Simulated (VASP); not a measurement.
# GaN (F-43m) in VASP: notebook

The runs below take GaN through single point, with PBE.

All numbers are computed with VASP 6.6.1; they aren't measurements. Logs are shortened: lines on timing, memory, paths and dates and some standing lists are left out, and cuts for length are marked.

## Step 1: The cell of the first run

Symmetry: F-43m, No. 216, cubic system. Conventional cell: a = 4.563 Å, b = 4.563 Å, c = 4.563 Å, α = 90.00°, β = 90.00°, γ = 90.00°. Ga (site symmetry -43m) has 4 N at 1.98 Å within 2.6 Å. Within 2.6 Å of N (site symmetry -43m) lie 4 Ga at 1.98 Å.

## Step 2: Single point, PBE

INCAR

```
PREC = Accurate
ENCUT = 600
EDIFF = 1E-6
ISMEAR = -1
SIGMA = 0.02
LREAL = F
LASPH = T
NELM = 120
ALGO = Normal
ISIF = 2
LWAVE = F
LCHARG = T
GGA = PE
LELF = T
LVHAR = T
NBANDS = 16
GGA_COMPAT = F
```

KPOINTS

```
Automatic mesh
0
Gamma
  8 8 8
```

POSCAR

```
GaN
1.0
    0.0000000000      2.2816324734      2.2816324734
    2.2816324734      0.0000000000      2.2816324734
    2.2816324734      2.2816324734      0.0000000000
Ga N
1 1
Direct
    0.0000000000      0.0000000000      0.0000000000
    0.2500000000      0.2500000000      0.2500000000
```

Potentials or basis: VASP PAW PBE potentials, release 64 (Ga_d, N).

Run with:

```bash
cat potpaw_PBE.64/Ga_d/POTCAR potpaw_PBE.64/N/POTCAR > POTCAR
mpirun -np 1 vasp_std > vasp.out
```

OUTCAR:

```text
PREC = Accurate
   ENCUT = 600
   EDIFF = 1E-6
   ISMEAR = -1
   LREAL = F
   LASPH = T
   NELM = 120
   ISIF = 2
   GGA = PE

 ion  position               nearest neighbor table
   1  0.000  0.000  0.000-   2 1.98   2 1.98   2 1.98   2 1.98
   2  0.250  0.250  0.250-   1 1.98   1 1.98   1 1.98   1 1.98

  LATTYP: Found a face centered cubic cell.
 ALAT       =     4.5632649468

  Lattice vectors:

 A1 = (   0.0000000000,   2.2816324734,   2.2816324734)
 A2 = (   2.2816324734,   0.0000000000,   2.2816324734)
 A3 = (   2.2816324734,   2.2816324734,   0.0000000000)

Analysis of symmetry for initial positions (statically):
=====================================================================
 Subroutine PRICEL returns:
 Original cell was already a primitive cell.

 Routine SETGRP: Setting up the symmetry group for a
 face centered cubic supercell.

 Subroutine GETGRP returns: Found 24 space group operations
 (whereof 24 operations were pure point group operations)
 out of a pool of 48 trial point group operations.

The static configuration has the point symmetry T_d .

Analysis of symmetry for dynamics (positions and initial velocities):
=====================================================================
 Subroutine PRICEL returns:
 Original cell was already a primitive cell.

 Routine SETGRP: Setting up the symmetry group for a
 face centered cubic supercell.

 Subroutine GETGRP returns: Found 24 space group operations
 (whereof 24 operations were pure point group operations)
 out of a pool of 48 trial point group operations.

The dynamic configuration has the point symmetry T_d .

 Subroutine INISYM returns: Found 24 space group operations
 (whereof 24 operations are pure point group operations),
 and found     1 'primitive' translations

----------------------------------------------------------------------------------------

                                     Primitive cell

  volume of cell :      23.7557

  direct lattice vectors                    reciprocal lattice vectors
     0.000000000  2.281632473  2.281632473    -0.219141341  0.219141341  0.219141341
     2.281632473  0.000000000  2.281632473     0.219141341 -0.219141341  0.219141341
     2.281632473  2.281632473  0.000000000     0.219141341  0.219141341 -0.219141341

  length of vectors
     3.226715588  3.226715588  3.226715588     0.379563937  0.379563937  0.379563937

  position of ions in fractional coordinates (direct lattice)
     0.000000000  0.000000000  0.000000000
     0.250000000  0.250000000  0.250000000

  ion indices of the primitive-cell ions
   primitive index   ion index
                 1           1
                 2           2

----------------------------------------------------------------------------------------

 KPOINTS: Automatic mesh

Automatic generation of k-mesh.
 Grid dimensions read from file:
 generate k-points for:    8    8    8

 Generating k-lattice:

  Cartesian coordinates                     Fractional coordinates (reciprocal lattice)
    -0.027392668  0.027392668  0.027392668     0.125000000  0.000000000  0.000000000
     0.027392668 -0.027392668  0.027392668     0.000000000  0.125000000  0.000000000
     0.027392668  0.027392668 -0.027392668     0.000000000  0.000000000  0.125000000

  Length of vectors
     0.047445492  0.047445492  0.047445492

  Shift w.r.t. Gamma in fractional coordinates (k-lattice)
     0.000000000  0.000000000  0.000000000

 Subroutine IBZKPT returns following result:
 ===========================================

 Found     29 irreducible k-points:

 Following reciprocal coordinates:
            Coordinates               Weight
  0.000000  0.000000  0.000000      1.000000
  0.125000  0.000000  0.000000      8.000000
  0.250000  0.000000  0.000000      8.000000
  0.375000  0.000000  0.000000      8.000000
  0.500000  0.000000  0.000000      4.000000
  0.125000  0.125000  0.000000      6.000000
[... 16 lines left out ...]
  0.500000  0.250000  0.125000     48.000000
 -0.375000  0.250000  0.125000     24.000000
 [... further k-points ...]
   k-points           NKPTS =     29   k-points in BZ     NKDIM =     29   number of bands    NBANDS=     16
   number of dos      NEDOS =    301   number of ions     NIONS =      2
   total plane-waves  NPLWV =  21952
   dimension x,y,z NGX =    28 NGY =   28 NGZ =   28
   dimension x,y,z NGXF=    56 NGYF=   56 NGZF=   56
   ions per type =               1   1
   NGX,Y,Z   is equivalent  to a cutoff of  14.43, 14.43, 14.43 a.u.
   NGXF,Y,Z  is equivalent  to a cutoff of  28.85, 28.85, 28.85 a.u.
 SYSTEM =  unknown system
   PREC   = accura    normal or accurate (medium, high low for compatibility)
   ISTART =      0    job   : 0-new  1-cont  2-samecut
   ICHARG =      2    charge: 1-file 2-atom 10-const
   ISPIN  =      1    spin polarized calculation?
   LNONCOLLINEAR =      F non collinear calculations
   LSORBIT =      F    spin-orbit coupling
   LASPH  =      T    aspherical Exc in radial PAW
   ENCUT  =  600.0 eV  44.10 Ry    6.64 a.u.   6.44  6.44  6.44*2*pi/ulx,y,z
   NELM   =    120;   NELMIN=  2; NELMDL= -5     # of ELM steps
   EDIFF  = 0.1E-05   stopping-criterion for ELM
   LREAL  =      F    real-space projection
   EDIFFG = 0.1E-04   stopping-criterion for IOM
   NSW    =      0    number of steps for IOM
   IBRION =     -1    ionic relax: 0-MD 1-quasi-New 2-CG
   NFREE  =      0    steps in history (QN), initial steepest desc. (CG)
   ISIF   =      2    stress and relaxation
   ISYM   =      2    0-nonsym 1-usesym 2-fastsym
   POTIM  = 0.5000    time-step for ionic-motion
   TEBEG  =    0.0;   TEEND  =   0.0 temperature during run
   PSTRESS=    0.0 pullay stress
   NELECT =      18.0000    total number of electrons
   NUPDOWN=      -1.0000    fix difference up-down
   EMIN   =  10.00;   EMAX   =-10.00  energy-range for DOS
   EFERMI =   0.00;   METHOD = LEGACY
   ISMEAR =    -1;   SIGMA  =   0.02  broadening in eV -4-tet -1-fermi 0-gaus
   EFERMI_NEDOS =   21; number of points for ismear=-14 and -15
   IALGO  =     38    algorithm
   IMIX   =      4    mixing-type and parameters
     AMIX     =   0.40;   BMIX     =  1.00
     AMIX_MAG =   1.60;   BMIX_MAG =  1.00
  volume/ion in A,a.u.               =      11.88        80.16
  Fermi-wavevector in a.u.,A,eV,Ry     =   1.492485  2.820388 30.307134  2.227512
  Thomas-Fermi vector in A             =   2.605007
   LORBIT       =      0    0 simple, 1 ext, 2 COOP (PROOUT), +10 PAW based schemes
   GGA     = PE    functional components
   LHFCALC =     F    Hartree Fock is set to
   AEXX    =    0.0000 exact exchange contribution
   IVDW    =     0    specifies the selected vdW correction
   LEPSILON=     F    determine dielectric tensor
   LRPA    =     F    only Hartree local field effects (RPA)
 non-spin polarized calculation
  energy-cutoff  :      600.00
  volume of cell :       23.76
 maximum number of plane-waves:       821
 NGX is ok and might be reduce to    28

 number of electron      17.9999999 magnetization

 Free energy of the ion-electron system (eV)
  ---------------------------------------------------
  ext. energy  EPLUGINS =         0.00000000
  ---------------------------------------------------
  free energy    TOTEN  =       -12.15365800 eV

  energy without entropy =      -12.15365800  energy(sigma->0) =      -12.15365800

 E-fermi :   5.2719     XC(G=0): -11.4692

 val. band max:        4.8851092257   @ k =   0.0000   0.0000   0.0000
 cond. band min:       6.3693869512   @ k =   0.0000   0.0000   0.0000
 fundamental gap:      1.4842777255
 Fermi energy:         5.2719153632

 k-point     1 :       0.0000    0.0000    0.0000
  band No.  band energies     occupation
      1     -10.7385      2.00000
      2      -8.5329      2.00000
      3      -8.5329      2.00000
      4      -8.5329      2.00000
      5      -8.2492      2.00000
      6      -8.2492      2.00000
[... 8 lines left out ...]
     15      23.4586      0.00000
     16      23.4586      0.00000

 k-point     2 :       0.1250    0.0000    0.0000
  band No.  band energies     occupation
      1     -10.5843      2.00000
      2      -8.5145      2.00000
      3      -8.5145      2.00000
      4      -8.4641      2.00000
      5      -8.2505      2.00000
      6      -8.2505      2.00000
[... 8 lines left out ...]
     15      21.8974      0.00000
     16      21.8974      0.00000

 k-point     3 :       0.2500    0.0000    0.0000
  band No.  band energies     occupation
      1     -10.2522      2.00000
      2      -8.4784      2.00000
      3      -8.4784      2.00000
      4      -8.2445      2.00000
      5      -8.2445      2.00000
      6      -8.1517      2.00000
[... 8 lines left out ...]
     15      21.4984      0.00000
     16      21.4984      0.00000

 k-point     4 :       0.3750    0.0000    0.0000
  band No.  band energies     occupation
      1     -10.0181      2.00000
      2      -8.4582      2.00000
      3      -8.4582      2.00000
      4      -8.2214      2.00000
      5      -8.2214      2.00000
      6      -7.4781      2.00000
[... 8 lines left out ...]
     15      22.8122      0.00000
     16      22.8122      0.00000

 k-point     5 :       0.5000    0.0000    0.0000
  band No.  band energies     occupation
      1      -9.9543      2.00000
      2      -8.4547      2.00000
      3      -8.4547      2.00000
      4      -8.2066      2.00000
      5      -8.2066      2.00000
      6      -6.9991      2.00000
[... 8 lines left out ...]
     15      24.1054      0.00000
     16      24.1054      0.00000

 k-point     6 :       0.1250    0.1250    0.0000
  band No.  band energies     occupation
      1     -10.5344      2.00000
      2      -8.4972      2.00000
      3      -8.4972      2.00000
      4      -8.4658      2.00000
      5      -8.2602      2.00000
      6      -8.2390      2.00000
[... 8 lines left out ...]
     15      23.9765      0.00000
     16      24.5119      0.00000

 k-point     7 :       0.2500    0.1250    0.0000
  band No.  band energies     occupation
      1     -10.2668      2.00000
      2      -8.4721      2.00000
      3      -8.4570      2.00000
      4      -8.3243      2.00000
      5      -8.2281      2.00000
      6      -8.1752      2.00000
[... 8 lines left out ...]
     15      23.3806      0.00000
     16      23.6574      0.00000

 k-point     8 :       0.3750    0.1250    0.0000
  band No.  band energies     occupation
      1     -10.0204      2.00000
      2      -8.4540      2.00000
      3      -8.4301      2.00000
      4      -8.2808      2.00000
      5      -8.2108      2.00000
      6      -7.6069      2.00000
[... 8 lines left out ...]
     15      22.7631      0.00000
     16      24.1527      0.00000

 k-point     9 :       0.5000    0.1250    0.0000
  band No.  band energies     occupation
      1      -9.9251      2.00000
      2      -8.4510      2.00000
      3      -8.4256      2.00000
      4      -8.2427      2.00000
      5      -8.2053      2.00000
      6      -6.9539      2.00000
[... 8 lines left out ...]
     15      23.2091      0.00000
     16      24.4712      0.00000
[... 172 lines left out ...]
 k-point    19 :       0.5000    0.3750    0.0000
  band No.  band energies     occupation
      1      -9.8263      2.00000
      2      -8.4325      2.00000
      3      -8.2952      2.00000
      4      -8.2864      2.00000
      5      -8.1897      2.00000
      6      -6.6619      2.00000
[... 8 lines left out ...]
     15      26.5498      0.00000
     16      27.6624      0.00000

 k-point    20 :      -0.3750    0.3750    0.0000
  band No.  band energies     occupation
      1      -9.8215      2.00000
      2      -8.4254      2.00000
      3      -8.3045      2.00000
      4      -8.3033      2.00000
      5      -8.2139      2.00000
      6      -6.4298      2.00000
[... 8 lines left out ...]
     15      25.0747      0.00000
     16      27.1845      0.00000

 k-point    21 :       0.5000    0.5000    0.0000
  band No.  band energies     occupation
      1      -9.8149      2.00000
      2      -8.4513      2.00000
      3      -8.2624      2.00000
      4      -8.2624      2.00000
      5      -8.1800      2.00000
      6      -6.5695      2.00000
[... 8 lines left out ...]
     15      26.0035      0.00000
     16      29.1649      0.00000

 k-point    22 :       0.3750    0.2500    0.1250
  band No.  band energies     occupation
      1     -10.0551      2.00000
      2      -8.4386      2.00000
      3      -8.4218      2.00000
      4      -8.3162      2.00000
      5      -8.2226      2.00000
      6      -7.7983      2.00000
[... 8 lines left out ...]
     15      23.6542      0.00000
     16      25.7171      0.00000

 k-point    23 :       0.5000    0.2500    0.1250
  band No.  band energies     occupation
      1      -9.9120      2.00000
      2      -8.4343      2.00000
      3      -8.3939      2.00000
      4      -8.2886      2.00000
      5      -8.2173      2.00000
      6      -7.1214      2.00000
[... 8 lines left out ...]
     15      23.7085      0.00000
     16      25.5492      0.00000

 k-point    24 :      -0.3750    0.2500    0.1250
  band No.  band energies     occupation
      1      -9.8715      2.00000
      2      -8.4391      2.00000
      3      -8.3839      2.00000
      4      -8.2653      2.00000
      5      -8.2190      2.00000
      6      -6.6995      2.00000
[... 8 lines left out ...]
     15      23.3301      0.00000
     16      25.4974      0.00000

 [... further k-points ...]
[... 5 lines left out ...]
  --------------------------------------------------------------------------------------
  -------------------------------------------------------------------------------------
  Total       -0.2493043     -0.2493043     -0.2493043     -0.0000000     -0.0000000      0.0000000
  in kB      -16.8140878    -16.8140878    -16.8140878     -0.0000000     -0.0000000      0.0000000
  external PRESSURE =     -16.8140878 kB  Pullay stress =       0.0000000 kB

 VOLUME and BASIS-vectors are now :
 -----------------------------------------------------------------------------
  energy-cutoff  :      600.00
  volume of cell :       23.76
      direct lattice vectors                 reciprocal lattice vectors
     0.000000000  2.281632473  2.281632473    -0.219141341  0.219141341  0.219141341
     2.281632473  0.000000000  2.281632473     0.219141341 -0.219141341  0.219141341
     2.281632473  2.281632473  0.000000000     0.219141341  0.219141341 -0.219141341

 POSITION                                       TOTAL-FORCE (eV/Angst)
 -----------------------------------------------------------------------------------
      0.00000      0.00000      0.00000         0.000000     -0.000000      0.000000
      1.14082      1.14082      1.14082        -0.000000      0.000000     -0.000000
 -----------------------------------------------------------------------------------
    total drift:                                0.000000      0.000000      0.000000

  FREE ENERGIE OF THE ION-ELECTRON SYSTEM (eV)
  ---------------------------------------------------
  free  energy   TOTEN  =       -12.1536579989 eV

  energy  without entropy=      -12.1536579989  energy(sigma->0) =      -12.15365800
```

It took 26 s on 1 thread of AMD EPYC (Zen 3), shared host; peak memory 0.13 GiB.

What came out:

| Property | Result |
| --- | --- |
| Free energy | -12.1537 eV |
| Pressure | -1.7 GPa |
| Band gap on the k mesh | 1.48 eV |

[end of part 1 of 2]
